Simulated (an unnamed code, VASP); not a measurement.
## One calculation of TiB2, two programs

```xyz
3
Lattice="3.0259 0.0000 0.0000 -1.5130 2.6205 0.0000 0.0000 0.0000 3.2288" Properties=species:S:1:pos:R:3 pbc="T T T"
Ti    0.0000    0.0000    0.0000
B     0.0000    1.7470    1.6144
B     1.5130    0.8735    1.6144
```

Alike in both runs: task relaxation of cell and atoms; functional PBE; k mesh 18 × 18 × 14; occupations gaussian, width 0.1 eV; no spin polarisation.

|  | VASP | unnamed code |
| --- | --- | --- |
| version | VASP 6.6.1 | unnamed code |
| potentials or method | VASP PAW PBE potentials, release 64 (Ti_sv, B) | scalar-relativistic, plane waves, PAW |
| plane-wave cutoff (eV) | 600 | 420 |
| valence electrons in the cell | 18 | 18 |

```tsv
	VASP	unnamed code	unnamed code less VASP
gap on the k mesh at the Fermi level, each at its own relaxed structure (eV)	none	none	-
relaxed volume (Å³/atom)	8.56	8.56	-0.003
relaxed length of the cell vector where the two differ most in proportion (Å)	3.225	3.224	-0.0009
```

A gap of «none» marks a metal or a gap that the smearing closes.

Time and hardware:

- unnamed code: 13 s of wall time on 1 thread of an Intel Xeon 6975P-C (Granite Rapids), started by `dft run input.yaml --threads 1 --pin off --max-ram 2560MiB --backend cpu --events-out ev --progress --plain --runs-dir out`.

Each time is that of a single run on a shared host, so it is rough. The unnamed code's time covers its whole relaxation, of 4 steps. The unnamed code was a development build.
